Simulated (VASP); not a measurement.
HIO, 6 atoms in the cell. The typed cell holds 6 atoms: a = 3.604 Å, b = 3.586 Å, c = 8.256 Å, α = 91.23°, β = 89.03°, γ = 89.72°. 

```yaml
Program: VASP 6.6.1
Task: single point
Functional: r2SCAN
Potentials_or_basis: VASP PAW PBE potentials, release 64 (I, H, O)
Cutoff: 660 eV
k_mesh: 5 × 5 × 2, shifted
Occupations: fermi-dirac, width 0.1 eV
Spin: no spin polarisation
Dipole_correction: no
Further_INCAR_settings: ALGO = Normal; EDIFF = 1e-06; NBANDS = 23
```

Potentials or basis: VASP PAW PBE potentials, release 64 (I, H, O).

Launch:

```console
$ cat potpaw_PBE.64/I/POTCAR potpaw_PBE.64/H/POTCAR potpaw_PBE.64/O/POTCAR > POTCAR
$ cp INCAR.step1 INCAR
$ mpirun -np 1 vasp_std > vasp.out
$ cp INCAR.step2 INCAR
$ mpirun -np 1 vasp_std > vasp.out
```

Hardware: 1 thread of Intel Xeon 8259CL (shared host).

**Question.** Estimate the wall time of this run.

**Answer.** It took 10 min on 1 thread of Intel Xeon 8259CL, with other jobs on the host, peak memory 0.3 GiB. Counts: k points 25.
